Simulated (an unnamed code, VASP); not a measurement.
## BaO: VASP beside the unnamed code

```
Ba O
1.0
     0.00000    2.71708    2.71708
     2.71708    0.00000    2.71708
     2.71708    2.71708    0.00000
Ba O
1 1
Cartesian
  0.0000 0.0000 0.0000
  2.7171 2.7171 2.7171
```

Alike in both runs: task single point; functional LDA; k mesh 8 × 8 × 8; no spin polarisation.

```csv
,VASP,unnamed code
version,VASP 6.6.1,unnamed code
potentials or method,"VASP PAW LDA potentials, release 64 (Ba_sv, O), cutoff 600 eV","scalar-relativistic, plane waves, PAW"
occupations,"gaussian, width 0.01 eV",fixed
valence electrons in the cell,16,16
```

The unnamed code gave:

| Item | Value |
| --- | --- |
| gap on the k mesh at the Fermi level (eV) | 1.69 |
| least direct gap on the mesh (eV) | 1.69 |
| pressure (GPa) | 0.0 |

**Question.** Which values does VASP return?

**Answer.** gap on the k mesh at the Fermi level (eV): 1.60; least direct gap on the mesh (eV): 1.60; pressure (GPa): 2.2.

LDA's correlation is that of Perdew and Zunger in VASP and of Perdew and Wang (1992) in the unnamed code.

Spin-orbit coupling is off throughout.

Time and hardware:

- unnamed code: 0.76 s of wall time on 4 threads of an Intel Xeon Platinum 8259CL (Skylake/Cascade Lake), started by `dft run input.yaml --threads 4 --pin off --max-ram 10240MiB --backend cpu --events-out ev --progress --plain --runs-dir out`.

Each run was timed once on a host shared with other jobs, which can slow it. A time includes anything else that the run computed. The unnamed code was a development build.
